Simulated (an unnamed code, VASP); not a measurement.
**One calculation of TiB2, two programs**

```
CELL_PARAMETERS angstrom
0.00000 3.26010 3.26010
3.26010 0.00000 3.26010
3.26010 3.26010 0.00000
ATOMIC_POSITIONS crystal
Ti 0.75000 0.75000 0.75000
Ti 0.50000 0.50000 0.50000
B 0.62500 0.62500 0.62500
B 0.62500 0.62500 0.12500
B 0.62500 0.12500 0.62500
B 0.12500 0.62500 0.62500
```

Alike in both runs: task relaxation of cell and atoms; functional PBE; k mesh 4 × 4 × 4; occupations gaussian, width 0.1 eV; no spin polarisation.

|  | VASP | unnamed code |
| --- | --- | --- |
| version | VASP 6.6.1 | unnamed code |
| potentials or method | VASP PAW PBE potentials, release 64 (Ti_sv, B_h) | scalar-relativistic, plane waves, PAW |
| plane-wave cutoff (eV) | 1230 | 420 |
| valence electrons in the cell | 36 | 36 |

```tsv
	VASP	unnamed code	unnamed code less VASP
gap on the k mesh at the Fermi level, each at its own relaxed structure (eV)	none	none	-
relaxed volume (Å³/atom)	42.55	43.12	+0.578
relaxed length of the cell vector where the two differ most in proportion (Å)	7.121	7.153	+0.0321
```

A gap of «none» marks a metal or a gap that the smearing closes.

The k mesh is coarse, so the values compare programs but aren't converged. Noted on VASP's run: the volume moved by over 15 %.

Time and hardware:

|  | VASP | unnamed code |
| --- | --- | --- |
| wall time | not given | 55 s |
| run on | 1 core | 1 thread |
| processor | Intel Xeon 6975P-C (Granite Rapids) | Intel Xeon at 2.7 GHz |
| launch command | `mpirun -np 1 vasp_std > vasp.out` | `dft run input.yaml --threads 1 --pin off --max-ram 2560MiB --backend cpu --events-out ev --progress --plain --runs-dir out` |

Each run was timed once on a shared host, so it is rough. The unnamed code's time covers its whole relaxation, of 18 steps. The unnamed code was a development build. These times show the scale of the cost.
